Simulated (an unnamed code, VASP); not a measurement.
**Two plane-wave programs on LiW**

The input INCAR:

```
SYSTEM = LiW
PREC = Accurate ; ENCUT = 520
EDIFF = 1E-6 ; ISMEAR = 0
SIGMA = 0.1 ; LREAL = .FALSE.
LASPH = .TRUE. ; NELM = 100
ALGO = Normal ; ISIF = 2
LWAVE = .FALSE. ; LCHARG = .TRUE.
GGA = PE ; LELF = .TRUE.
LVHAR = .TRUE. ; NBANDS = 25
```

The input KPOINTS:

```
regular mesh
0
G
  6 6 4
  0 0 0
```

POSCAR

```
LiW
1.0
    3.5576390900      0.0000000000      0.0000000000
   -1.7788195500      3.0810058300      0.0000000000
    0.0000000000      0.0000000000      4.6076940900
Li W
2 2
Direct
    0.0000000000      0.0000000000      0.0860409200
    0.0000000000      0.0000000000      0.5860409200
    0.3333333300      0.6666666700      0.1639590800
    0.6666666700      0.3333333300      0.6639590800
```

Input for the unnamed code:

```yaml
crystal:
  lattice:
    - [3.55763909, 0.0, 0.0]
    - [-1.77881955, 3.08100583, 0.0]
    - [0.0, 0.0, 4.60769409]
  atoms:
    - { symbol: Li, position: [0.0, 0.0, 0.08604092] }
    - { symbol: Li, position: [0.0, 0.0, 0.58604092] }
    - { symbol: W, position: [0.33333333, 0.66666667, 0.16395908] }
    - { symbol: W, position: [0.66666667, 0.33333333, 0.66395908] }
basis:
  ecutwfc: 420
kpoints:
  mp_grid: { grid: [6, 6, 4] }
hamiltonian:
  xc: pbe
scf:
  occupations: { method: gaussian, width: 0.1 }
  lower_state_search: "off"
output:
  forces: true
  stress: true
  eigenvalues: true
```

Alike in both runs: task single point; functional PBE; k mesh 6 × 6 × 4; occupations gaussian, width 0.1 eV; no spin polarisation.

```csv
,VASP,unnamed code
version,VASP 6.6.1,unnamed code
potentials or method,"VASP PAW PBE potentials, release 64 (Li_sv, W_sv), cutoff 520 eV","scalar-relativistic, plane waves, PAW"
valence electrons in the cell,34,34
```

```tsv
	VASP	unnamed code	unnamed code less VASP
gap on the k mesh at the Fermi level (eV)	none	none	-
rms of the force components (eV/Å)	0.973	0.962	-0.0112
```

Atom by atom the forces differ by 0.011 eV/Å (rms over components). A gap of «none» marks a metal or a gap that the smearing closes.

Spin-orbit coupling is off throughout. Noted on VASP's run: the cutoff is under 1.25 times that of the potentials, so the pressure is a little rough.

How long it took:

- unnamed code: 2.8 s of wall time on 1 thread of an Arm Neoverse V1, started by `dft run input.yaml --threads 1 --pin off --max-ram 2048MiB --backend cpu --events-out ev --progress --plain --runs-dir out`.

Each run was timed once on a host shared with other jobs, which can slow it. A run may also have computed things that aren't shown. The unnamed code was a development build. These times show the scale of the cost.
